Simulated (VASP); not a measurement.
# Sn2GeSe3 (R-3m) in VASP: relaxation of cell and atoms with PBE

Aim: the relaxation of cell and atoms of Sn2GeSe3 with PBE.

All numbers are computed with VASP 6.6.1; they aren't measurements. Logs are shortened: lines on timing, memory, paths and dates and some standing lists are left out, and cuts for length are marked.

## (1) The cell of the first run

Symmetry: R-3m, No. 166, trigonal system. Conventional cell: a = 7.505 Å, b = 7.505 Å, c = 10.357 Å, α = 90.00°, β = 90.00°, γ = 120.00°. Within 3.7 Å of Sn (site symmetry 3m) lie 3 Se at 2.78 Å and 1 Sn at 3.42 Å and 1 Ge at 3.47 Å. Within 3.7 Å of Ge (site symmetry -3m) lie 6 Se at 2.77 Å and 2 Sn at 3.47 Å. Se (site symmetry 2/m) has 2 Ge at 2.77 Å and 2 Sn at 2.78 Å and 4 Se at 3.75 Å within 3.8 Å.

The cell was generated, and may not be a known phase.

## (2) Relaxation of cell and atoms, PBE

INCAR reads:

```
SYSTEM = Sn2GeSe3
PREC     = Accurate       ! precision mode
ENCUT    = 600            ! plane-wave cutoff, eV
EDIFF    = 1E-7           ! SCF threshold, eV
ISMEAR   = 0              ! smearing method
SIGMA    = 0.1            ! smearing width, eV
LREAL    = .FALSE.        ! projectors in reciprocal space
LASPH    = .TRUE.         ! aspherical terms in the spheres
NELM     = 100            ! most SCF steps
ALGO     = Normal         ! electronic algorithm
ISIF     = 3              ! what is computed and relaxed
LWAVE    = .FALSE.        ! write WAVECAR
LCHARG   = .FALSE.        ! write CHGCAR
GGA      = PE             ! functional
IBRION   = 2              ! ionic algorithm
NSW      = 100            ! ionic steps
EDIFFG   = -0.01          ! ionic threshold
```

KPOINTS reads:

```
regular mesh
0
G
  6 6 6
  0 0 0
```

POSCAR reads:

```
Sn2GeSe3
1.0
    3.7524686576      2.1664887896      3.4523094851
   -3.7524686576      2.1664887896      3.4523094851
    0.0000000000     -4.3329775792      3.4523094851
Sn Ge Se
2 1 3
Direct
    0.6652951511      0.6652951511      0.6652951511
    0.3347048489      0.3347048489      0.3347048489
    0.0000000000      0.0000000000      0.0000000000
    0.0000000000      0.5000000000      0.0000000000
    0.5000000000      0.0000000000      0.0000000000
    0.0000000000      0.0000000000      0.5000000000
```

Potentials or basis: VASP PAW PBE potentials, release 64 (Sn_d, Ge_d, Se).

Run with:

```bash
$ cat potpaw_PBE.64/Sn_d/POTCAR potpaw_PBE.64/Ge_d/POTCAR potpaw_PBE.64/Se/POTCAR > POTCAR
$ mpirun -np 1 vasp_std > vasp.out
```

OUTCAR:

```text
SYSTEM = Sn2GeSe3
   PREC = Accurate
   ENCUT = 600
   EDIFF = 1E-7
   ISMEAR = 0
   LREAL = .FALSE.
   LASPH = .TRUE.
   NELM = 100
   ISIF = 3
   GGA = PE
   IBRION = 2
   NSW = 100
   EDIFFG = -0.01

 ion  position               nearest neighbor table
   1  0.665  0.665  0.665-   4 2.78   5 2.78   6 2.78   2 3.42
   2  0.335  0.335  0.335-   4 2.78   5 2.78   6 2.78   1 3.42
   3  0.000  0.000  0.000-   4 2.77   5 2.77   4 2.77   5 2.77   6 2.77   6 2.77
   4  0.000  0.500  0.000-   3 2.77   3 2.77   1 2.78   2 2.78
   5  0.500  0.000  0.000-   3 2.77   3 2.77   1 2.78   2 2.78
   6  0.000  0.000  0.500-   3 2.77   3 2.77   1 2.78   2 2.78

  LATTYP: Found a trigonal (rhomboedric) cell.
 ALAT       =     5.5401385797
 COS(alpha) =     0.0824644791

  Lattice vectors:

 A1 = (   3.7524686576,   2.1664887896,   3.4523094851)
 A2 = (  -3.7524686576,   2.1664887896,   3.4523094851)
 A3 = (   0.0000000000,  -4.3329775792,   3.4523094851)

Analysis of symmetry for initial positions (statically):
=====================================================================
 Subroutine PRICEL returns:
 Original cell was already a primitive cell.

 Routine SETGRP: Setting up the symmetry group for a
 trigonal (rhombohedral) supercell.

 Subroutine GETGRP returns: Found 12 space group operations
 (whereof 12 operations were pure point group operations)
 out of a pool of 12 trial point group operations.

The static configuration has the point symmetry D_3d.

Analysis of symmetry for dynamics (positions and initial velocities):
=====================================================================
 Subroutine PRICEL returns:
 Original cell was already a primitive cell.

 Routine SETGRP: Setting up the symmetry group for a
 trigonal (rhombohedral) supercell.

 Subroutine GETGRP returns: Found 12 space group operations
 (whereof 12 operations were pure point group operations)
 out of a pool of 12 trial point group operations.

The dynamic configuration has the point symmetry D_3d.

 Subroutine INISYM returns: Found 12 space group operations
 (whereof 12 operations are pure point group operations),
 and found     1 'primitive' translations

----------------------------------------------------------------------------------------

                                     Primitive cell

  volume of cell :     168.3971

  direct lattice vectors                    reciprocal lattice vectors
     3.752468658  2.166488790  3.452309485     0.133245617  0.076929393  0.096553723
    -3.752468658  2.166488790  3.452309485    -0.133245617  0.076929393  0.096553723
     0.000000000 -4.332977579  3.452309485     0.000000000 -0.153858785  0.096553723

  length of vectors
     5.540138580  5.540138580  5.540138580     0.181645664  0.181645664  0.181645664

  position of ions in fractional coordinates (direct lattice)
     0.665295151  0.665295151  0.665295151
     0.334704849  0.334704849  0.334704849
     0.000000000  0.000000000  0.000000000
     1.000000000  0.500000000  1.000000000
     0.500000000  1.000000000  1.000000000
     1.000000000  1.000000000  0.500000000

  ion indices of the primitive-cell ions
   primitive index   ion index
                 1           1
                 2           2
                 3           3
                 4           4
                 5           5
                 6           6

----------------------------------------------------------------------------------------

 KPOINTS: regular mesh

Automatic generation of k-mesh.
 Grid dimensions read from file:
 generate k-points for:    6    6    6

 Generating k-lattice:

  Cartesian coordinates                     Fractional coordinates (reciprocal lattice)
     0.022207603  0.012821565  0.016092287     0.166666667 -0.000000000 -0.000000000
    -0.022207603  0.012821565  0.016092287    -0.000000000  0.166666667 -0.000000000
     0.000000000 -0.025643131  0.016092287    -0.000000000 -0.000000000  0.166666667

  Length of vectors
     0.030274277  0.030274277  0.030274277

  Shift w.r.t. Gamma in fractional coordinates (k-lattice)
     0.000000000  0.000000000  0.000000000

 Subroutine IBZKPT returns following result:
 ===========================================

 Found     32 irreducible k-points:

 Following reciprocal coordinates:
            Coordinates               Weight
  0.000000  0.000000  0.000000      1.000000
  0.166667  0.000000 -0.000000      6.000000
  0.333333  0.000000  0.000000      6.000000
  0.500000  0.000000  0.000000      3.000000
  0.166667  0.166667  0.000000      6.000000
  0.333333  0.166667  0.000000     12.000000
[... 16 lines left out ...]
  0.500000  0.500000  0.166667      6.000000
 -0.333333  0.500000  0.166667     12.000000
 [... further k-points ...]
   k-points           NKPTS =     32   k-points in BZ     NKDIM =     32   number of bands    NBANDS=     36
   number of dos      NEDOS =    301   number of ions     NIONS =      6
   total plane-waves  NPLWV = 110592
   dimension x,y,z NGX =    48 NGY =   48 NGZ =   48
   dimension x,y,z NGXF=    96 NGYF=   96 NGZF=   96
   ions per type =               2   1   3
   NGX,Y,Z   is equivalent  to a cutoff of  14.40, 14.40, 14.40 a.u.
   NGXF,Y,Z  is equivalent  to a cutoff of  28.81, 28.81, 28.81 a.u.
 SYSTEM =  Sn2GeSe3
   PREC   = accura    normal or accurate (medium, high low for compatibility)
   ISTART =      0    job   : 0-new  1-cont  2-samecut
   ICHARG =      2    charge: 1-file 2-atom 10-const
   ISPIN  =      1    spin polarized calculation?
   LNONCOLLINEAR =      F non collinear calculations
   LSORBIT =      F    spin-orbit coupling
   LASPH  =      T    aspherical Exc in radial PAW
   ENCUT  =  600.0 eV  44.10 Ry    6.64 a.u.  11.07 11.07 11.07*2*pi/ulx,y,z
   NELM   =    100;   NELMIN=  2; NELMDL= -5     # of ELM steps
   EDIFF  = 0.1E-06   stopping-criterion for ELM
   LREAL  =      F    real-space projection
   EDIFFG = -.1E-01   stopping-criterion for IOM
   NSW    =    100    number of steps for IOM
   IBRION =      2    ionic relax: 0-MD 1-quasi-New 2-CG
   NFREE  =      1    steps in history (QN), initial steepest desc. (CG)
   ISIF   =      3    stress and relaxation
   ISYM   =      2    0-nonsym 1-usesym 2-fastsym
   POTIM  = 0.5000    time-step for ionic-motion
   TEBEG  =    0.0;   TEEND  =   0.0 temperature during run
   PSTRESS=    0.0 pullay stress
   NELECT =      60.0000    total number of electrons
   NUPDOWN=      -1.0000    fix difference up-down
   EMIN   =  10.00;   EMAX   =-10.00  energy-range for DOS
   EFERMI =   0.00;   METHOD = LEGACY
   ISMEAR =     0;   SIGMA  =   0.10  broadening in eV -4-tet -1-fermi 0-gaus
   EFERMI_NEDOS =   21; number of points for ismear=-14 and -15
   IALGO  =     38    algorithm
   IMIX   =      4    mixing-type and parameters
     AMIX     =   0.40;   BMIX     =  1.00
     AMIX_MAG =   1.60;   BMIX_MAG =  1.00
  volume/ion in A,a.u.               =      28.07       189.40
  Fermi-wavevector in a.u.,A,eV,Ry     =   1.160594  2.193205 18.326762  1.346979
  Thomas-Fermi vector in A             =   2.297175
   LORBIT       =      0    0 simple, 1 ext, 2 COOP (PROOUT), +10 PAW based schemes
   GGA     = PE    functional components
   LHFCALC =     F    Hartree Fock is set to
   AEXX    =    0.0000 exact exchange contribution
   IVDW    =     0    specifies the selected vdW correction
   LEPSILON=     F    determine dielectric tensor
   LRPA    =     F    only Hartree local field effects (RPA)
 conjugate gradient relaxation of ions
 non-spin polarized calculation
 Gauss-broadening in eV      SIGMA  =   0.10
  energy-cutoff  :      600.00
  volume of cell :      168.40
 maximum number of plane-waves:      5640
 NGX is ok and might be reduce to    48

--------------------------------------- Ionic step        1  -------------------------------------------

 number of electron      60.0000014 magnetization

 Free energy of the ion-electron system (eV)
  ---------------------------------------------------
  ext. energy  EPLUGINS =         0.00000000
  ---------------------------------------------------
  free energy    TOTEN  =       -23.76136838 eV

  energy without entropy =      -23.75714450  energy(sigma->0) =      -23.75925644

------------------------ aborting loop because EDIFF is reached ----------------------------------------

  FORCE on cell =-STRESS in cart. coord.  units (eV):
  Direction    XX          YY          ZZ          XY          YZ          ZX
  --------------------------------------------------------------------------------------
  -------------------------------------------------------------------------------------
  Total        0.2634641      0.2634641      1.5150909      0.0000000     -0.0000000     -0.0000000
  in kB        2.5066719      2.5066719     14.4150049      0.0000000     -0.0000000     -0.0000000
  external PRESSURE =       6.4761162 kB  Pullay stress =       0.0000000 kB
[... 101 lines left out ...]
  FREE ENERGIE OF THE ION-ELECTRON SYSTEM (eV)
  ---------------------------------------------------
  free  energy   TOTEN  =       -23.7704471528 eV

  energy  without entropy=      -23.7662799419  energy(sigma->0) =      -23.76836355

[... ionic steps 4 to 7 ...]

--------------------------------------- Ionic step        8  -------------------------------------------

 number of electron      60.0000010 magnetization

------------------------ aborting loop because EDIFF is reached ----------------------------------------

  FORCE on cell =-STRESS in cart. coord.  units (eV):
  Direction    XX          YY          ZZ          XY          YZ          ZX
  --------------------------------------------------------------------------------------
  -------------------------------------------------------------------------------------
  Total        0.0290881      0.0290881      0.0159516      0.0000000      0.0000000      0.0000000
  in kB        0.2723404      0.2723404      0.1493490      0.0000000      0.0000000      0.0000000
  external PRESSURE =       0.2313432 kB  Pullay stress =       0.0000000 kB
[... 65 lines left out ...]
  energy  without entropy=      -23.7709358491  energy(sigma->0) =      -23.77281673

--------------------------------------- Ionic step       10  -------------------------------------------

 number of electron      60.0000011 magnetization

 Free energy of the ion-electron system (eV)
  ---------------------------------------------------
  ext. energy  EPLUGINS =         0.00000000
  ---------------------------------------------------
  free energy    TOTEN  =       -23.77497501 eV

  energy without entropy =      -23.77119957  energy(sigma->0) =      -23.77308729

 E-fermi :   4.4676     XC(G=0):  -9.1670

 val. band max:        4.1110367360   @ k =   0.5000   0.5000   0.1667
 cond. band min:       4.4681690027   @ k =   0.0000   0.0000   0.0000
 fundamental gap:      0.3571322667
 Fermi energy:         4.4675987254

 k-point     1 :       0.0000    0.0000    0.0000
  band No.  band energies     occupation
      1     -20.5267      2.00000
      2     -20.5267      2.00000
      3     -20.5245      2.00000
      4     -20.5125      2.00000
      5     -20.5125      2.00000
      6     -17.7250      2.00000
[... 925 lines left out ...]
     35       6.9906      0.00000
     36       7.4056      0.00000

 [... further k-points ...]
[... 5 lines left out ...]
  --------------------------------------------------------------------------------------
  -------------------------------------------------------------------------------------
  Total        0.0048629      0.0048629      0.0360524      0.0000000      0.0000000      0.0000000
  in kB        0.0454126      0.0454126      0.3366794      0.0000000      0.0000000      0.0000000
  external PRESSURE =       0.1425016 kB  Pullay stress =       0.0000000 kB
[... 21 lines left out ...]
  FREE ENERGIE OF THE ION-ELECTRON SYSTEM (eV)
  ---------------------------------------------------
  free  energy   TOTEN  =       -23.7749750139 eV

  energy  without entropy=      -23.7711995702  energy(sigma->0) =      -23.77308729

 reached required accuracy - stopping structural energy minimisation
```

Run time: 58 min. Hardware: 1 thread of Intel Xeon 8259CL, shared host; peak memory 0.5 GiB.

What came out:

```yaml
Free_energy: -23.7750 eV
Relaxed_volume: 28.59 Å³/atom
Relaxed_cell: a = 5.581 Å, b = 5.581 Å, c = 5.581 Å, α = 84.44°, β = 84.44°, γ = 84.44°
Space_group_after_relaxing_to_0.1_Å: R-3m (No. 166)
Energy_gained_by_relaxing: 2.3 meV/atom
Ionic_steps: 10
Pressure_after_relaxing: 0.0 GPa
Band_gap_on_the_k_mesh: zero (bands 30 and 31 overlap by 0.62 eV)
```

The path:
```csv
step,energy change (eV),largest force (eV/Å),pressure (GPa),volume (Å³)
1,0.0000,0.0451,0.65,168.40
2,-0.0090,0.1184,-0.22,171.17
3,-0.0091,0.1064,-0.16,170.97
4,-0.0115,0.0787,-0.06,170.70
5,-0.0126,0.0486,0.04,170.40
6,-0.0126,0.0446,0.05,170.36
7,-0.0129,0.0360,0.04,170.58
8,-0.0135,0.0147,0.02,171.13
9,-0.0133,0.0271,0.00,172.22
10,-0.0136,0.0019,0.01,171.56
```

Final structure:
```yaml
crystal:
  lattice:
    - [3.75050, 2.16535, 3.52095]
    - [-3.75050, 2.16535, 3.52095]
    - [0.00000, -4.33070, 3.52095]
  atoms:
    - { symbol: Sn, position: [0.66777, 0.66777, 0.66777] }
    - { symbol: Sn, position: [0.33223, 0.33223, 0.33223] }
    - { symbol: Ge, position: [0.00000, 0.00000, 0.00000] }
    - { symbol: Se, position: [0.00000, 0.50000, 0.00000] }
    - { symbol: Se, position: [0.50000, 0.00000, 0.00000] }
    - { symbol: Se, position: [0.00000, 0.00000, 0.50000] }
```

Caveat: spin-orbit coupling is left out, which moves the levels of the heavy elements.

The gap in the log of VASP goes by the Fermi energy; the results here count the filled bands.